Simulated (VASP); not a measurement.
# NbB17N18 (a cell with a defect) in VASP: settings compared, part 2 of 3

VASP 6.6.1. Earlier steps stand in the parts before.

### Step 3. Single point, PBE

File INCAR:

```
SYSTEM = NbB17N18
PREC     = Accurate       ! precision mode
ENCUT    = 520            ! plane-wave cutoff, eV
EDIFF    = 1E-6           ! SCF threshold, eV
ISMEAR   = 0              ! smearing method
SIGMA    = 0.01           ! smearing width, eV
LREAL    = Auto         
LASPH    = .TRUE.         ! aspherical terms in the spheres
NELM     = 120            ! most SCF steps
ALGO     = Normal         ! electronic algorithm
ISIF     = 2              ! what is computed and relaxed
LWAVE    = .FALSE.        ! write WAVECAR
LCHARG   = .TRUE.         ! write CHGCAR
GGA      = PE             ! functional
LELF     = .TRUE.         ! ELF
LVHAR    = .TRUE.       
NBANDS   = 101            ! bands
GGA_COMPAT= .FALSE.
```

File KPOINTS:

```
Automatic mesh
0
Gamma
  1 1 1
  0.25 0.25 0.25
```

File POSCAR:

```
NbB17N18
1.0
    7.4650312809      0.0000000000      0.0000000000
   -3.7325156404      6.4649067293      0.0000000000
    0.0000000000      0.0000000000      6.4954828800
B N Nb
17 18 1
Direct
    0.1204474394      0.2316601063      0.2561989700
    0.2138516261      0.0985247788      0.7479526035
    0.1213594191      0.5667335022      0.2457902342
    0.2070528050      0.4315717347      0.7248854097
    0.1219900238      0.9008089121      0.2435855699
    0.2119812719      0.7661344550      0.7168267505
    0.4550217474      0.2344904192      0.2404696048
    0.5443366165      0.0974993926      0.7415127901
    0.4540857426      0.5689917846      0.2836282317
    0.4551975214      0.9010257117      0.2450708881
    0.5433799281      0.7686730680      0.7183459595
    0.7877290556      0.2321978381      0.2514539687
    0.8788305441      0.0983951913      0.7367174098
    0.7902543298      0.5684947229      0.2624747279
    0.8815427761      0.4312598278      0.7303352331
    0.7894407343      0.9015508796      0.2567181140
    0.8816833896      0.7670844782      0.7309718532
    0.1010198947      0.2093755998      0.7432136564
    0.2301898757      0.1213832119      0.2497191805
    0.1007154438      0.5435586794      0.7119741698
    0.2328376521      0.4555865863      0.2581736483
    0.1024846283      0.8774863500      0.7277386969
    0.2317636204      0.7882410850      0.2364352840
    0.4306096867      0.1967200755      0.7809628995
    0.5663256684      0.1209961908      0.2450832955
    0.4248261167      0.5496980250      0.7321735048
    0.5662916855      0.4562678777      0.2883432051
    0.4342860652      0.8786835622      0.7092361746
    0.5660456200      0.7892293927      0.2572040028
    0.7685429686      0.2094442924      0.7378157977
    0.8989377550      0.1229075015      0.2536714177
    0.7811542855      0.5474838878      0.7462643654
    0.8987939547      0.4548513008      0.2488127702
    0.7670524403      0.8755513780      0.7334977854
    0.8992649059      0.7905774107      0.2522913280
    0.5524067197      0.4611845772      0.9378049985
```

Potentials or basis: VASP PAW PBE potentials, release 64 (B, N, Nb_sv).

The run is started by

```console
cat potpaw_PBE.64/B/POTCAR potpaw_PBE.64/N/POTCAR potpaw_PBE.64/Nb_sv/POTCAR > POTCAR
mpirun -np 1 vasp_std > vasp.out
```

OUTCAR:

```text
SYSTEM = NbB17N18
   PREC = Accurate
   ENCUT = 520
   EDIFF = 1E-6
   ISMEAR = 0
   LREAL = Auto
   LASPH = .TRUE.
   NELM = 120
   ISIF = 2
   GGA = PE

 ion  position               nearest neighbor table
   1  0.120  0.232  0.256-  19 1.42  31 1.43  21 1.45
   2  0.214  0.099  0.748-  24 1.42  22 1.44  18 1.45
   3  0.121  0.567  0.246-  23 1.43  33 1.44  21 1.44
   4  0.207  0.432  0.725-  26 1.41  20 1.41  18 1.44
   5  0.122  0.901  0.244-  19 1.43  23 1.44  35 1.44
   6  0.212  0.766  0.717-  22 1.43  28 1.44  20 1.44
   7  0.455  0.234  0.240-  25 1.45  19 1.45  27 1.47  36 2.45
   8  0.544  0.097  0.742-  24 1.40  28 1.43  30 1.45
   9  0.454  0.569  0.284-  29 1.43  21 1.44  27 1.45
  10  0.455  0.901  0.245-  25 1.42  29 1.44  23 1.45
  11  0.543  0.769  0.718-  28 1.42  26 1.42  34 1.45
  12  0.788  0.232  0.251-  31 1.43  25 1.43  33 1.44
  13  0.879  0.098  0.737-  30 1.43  18 1.44  34 1.44
[... 11 lines left out ...]
  25  0.566  0.121  0.245-  10 1.42  12 1.43   7 1.45
  26  0.425  0.550  0.732-   4 1.41  11 1.42  36 1.94
  27  0.566  0.456  0.288-   9 1.45  14 1.46   7 1.47  36 2.28
  28  0.434  0.879  0.709-  11 1.42   8 1.43   6 1.44
  29  0.566  0.789  0.257-   9 1.43  10 1.44  16 1.44
  30  0.769  0.209  0.738-  13 1.43  15 1.43   8 1.45
  31  0.899  0.123  0.254-  12 1.43  16 1.43   1 1.43
  32  0.781  0.547  0.746-  15 1.41  17 1.42  36 1.94
  33  0.899  0.455  0.249-   3 1.44  14 1.44  12 1.44
  34  0.767  0.876  0.733-  13 1.44  17 1.44  11 1.45
  35  0.899  0.791  0.252-  16 1.43  14 1.44   5 1.44
  36  0.552  0.461  0.938-  26 1.94  32 1.94  24 1.99  27 2.28   7 2.45

  LATTYP: Found a hexagonal cell.
 ALAT       =     7.4650312809
 C/A-ratio  =     0.8701213211

  Lattice vectors:

 A1 = (   7.4650312809,   0.0000000000,   0.0000000000)
 A2 = (  -3.7325156404,   6.4649067293,   0.0000000000)
 A3 = (   0.0000000000,   0.0000000000,   6.4954828800)

Analysis of symmetry for initial positions (statically):
=====================================================================
[... 197 lines left out ...]
   LORBIT       =      0    0 simple, 1 ext, 2 COOP (PROOUT), +10 PAW based schemes
   GGA     = PE    functional components
   LHFCALC =     F    Hartree Fock is set to
   AEXX    =    0.0000 exact exchange contribution
   IVDW    =     0    specifies the selected vdW correction
   LEPSILON=     F    determine dielectric tensor
   LRPA    =     F    only Hartree local field effects (RPA)
 non-spin polarized calculation
 Gauss-broadening in eV      SIGMA  =   0.01
  energy-cutoff  :      520.00
  volume of cell :      313.48
 maximum number of plane-waves:      8452
   NGX = 27   NGY = 27   NGZ = 25

 number of electron     153.9999998 magnetization

 Free energy of the ion-electron system (eV)
  ---------------------------------------------------
  ext. energy  EPLUGINS =         0.00000000
  ---------------------------------------------------
  free energy    TOTEN  =      -313.35032601 eV

  energy without entropy =     -313.35032601  energy(sigma->0) =     -313.35032601

 E-fermi :   5.9019     XC(G=0): -10.5350

 val. band max:        5.8065018770   @ k =   0.5000  -0.2500   0.2500
 cond. band min:       6.0077566040   @ k =   0.5000  -0.2500   0.2500
 fundamental gap:      0.2012547270
 Fermi energy:         5.9019111827

 k-point     1 :       0.2500    0.2500    0.2500
  band No.  band energies     occupation
      1     -50.1273      2.00000
      2     -26.6199      2.00000
      3     -26.4313      2.00000
      4     -26.1907      2.00000
      5     -14.4649      2.00000
      6     -14.0011      2.00000
[... 541 lines left out ...]
     88       9.4550      0.00000
     89       9.6605      0.00000
 [bands above 89 left out]

------------------------ aborting loop because EDIFF is reached ----------------------------------------

  FORCE on cell =-STRESS in cart. coord.  units (eV):
  Direction    XX          YY          ZZ          XY          YZ          ZX
  --------------------------------------------------------------------------------------
  -------------------------------------------------------------------------------------
  Total       36.8578420     33.2913537      9.7228171     -1.2134634      0.3771691      0.1632250
  in kB      188.3801545    170.1518592     49.6932456     -6.2020025      1.9277083      0.8342418
  external PRESSURE =     136.0750864 kB  Pullay stress =       0.0000000 kB

 VOLUME and BASIS-vectors are now :
 -----------------------------------------------------------------------------
  energy-cutoff  :      520.00
  volume of cell :      313.48
      direct lattice vectors                 reciprocal lattice vectors
     7.465031281  0.000000000  0.000000000     0.133957912  0.077340636  0.000000000
    -3.732515640  6.464906729  0.000000000     0.000000000  0.154681273  0.000000000
     0.000000000  0.000000000  6.495482880     0.000000000  0.000000000  0.153953142

 POSITION                                       TOTAL-FORCE (eV/Angst)
 -----------------------------------------------------------------------------------
      0.03447      1.49766      1.66414        -0.148078      0.137016      0.004325
      1.22866      0.63695      4.85831         0.237541     -0.153442      0.008786
     -1.20939      3.66388      1.59653        -0.134706      0.059095     -0.002302
     -0.06519      2.79007      4.70848         0.193094     -0.044801     -0.010641
     -2.45162      5.82365      1.58221        -0.214518      0.093292      0.009974
     -1.27716      4.95299      4.65614         0.159502     -0.014484     -0.014459
[... 28 lines left out ...]
      3.76220      5.11101      1.63875         0.254136     -0.119352      0.031247
      2.40235      2.98152      6.09150         0.398788     -0.127315      0.032335
 -----------------------------------------------------------------------------------
    total drift:                               -0.003974     -0.007588      0.000879

  FREE ENERGIE OF THE ION-ELECTRON SYSTEM (eV)
  ---------------------------------------------------
  free  energy   TOTEN  =      -313.3503260127 eV

  energy  without entropy=     -313.3503260127  energy(sigma->0) =     -313.35032601
```

It took 6.6 min on 1 thread of Intel Xeon (Emerald Rapids), shared host; peak memory 0.44 GiB.

What came out:

- Free energy: -313.3503 eV
- Pressure: 13.6 GPa
- Largest force: 0.513 eV/Å
- Band gap on the k mesh: 0.20 eV

Forces on the atoms (eV/Å):
```
B   -0.148  0.137  0.004
B    0.238 -0.153  0.009
B   -0.135  0.059 -0.002
B    0.193 -0.045 -0.011
B   -0.215  0.093  0.010
B    0.160 -0.014 -0.014
B   -0.165 -0.041  0.132
B    0.182 -0.037 -0.086
B   -0.079  0.033 -0.313
B   -0.198 -0.015 -0.026
B    0.089 -0.073  0.046
B   -0.232  0.049 -0.010
B    0.104 -0.005  0.042
B   -0.126  0.124  0.136
B    0.104  0.014 -0.028
B   -0.262  0.112 -0.019
B    0.249 -0.067  0.020
N   -0.108  0.110 -0.057
N    0.124 -0.091  0.006
N   -0.238 -0.010  0.049
N    0.056 -0.179  0.055
N   -0.175  0.124 -0.124
N    0.227 -0.028  0.010
N   -0.503  0.063  0.074
N    0.120  0.081 -0.018
N   -0.046  0.085 -0.182
N    0.119 -0.027 -0.041
N   -0.155  0.043  0.111
N    0.191 -0.007  0.098
N   -0.059 -0.124  0.069
N    0.230 -0.179 -0.017
N   -0.172  0.259  0.051
N    0.120 -0.009 -0.023
N   -0.141 -0.034 -0.016
N    0.254 -0.119  0.031
Nb   0.399 -0.127  0.032
```

Stress tensor (GPa, compression positive):
```
18.84 -0.62  0.08
-0.62 17.02  0.19
 0.08  0.19  4.97
```

(Part 2 of 3 ends here.)
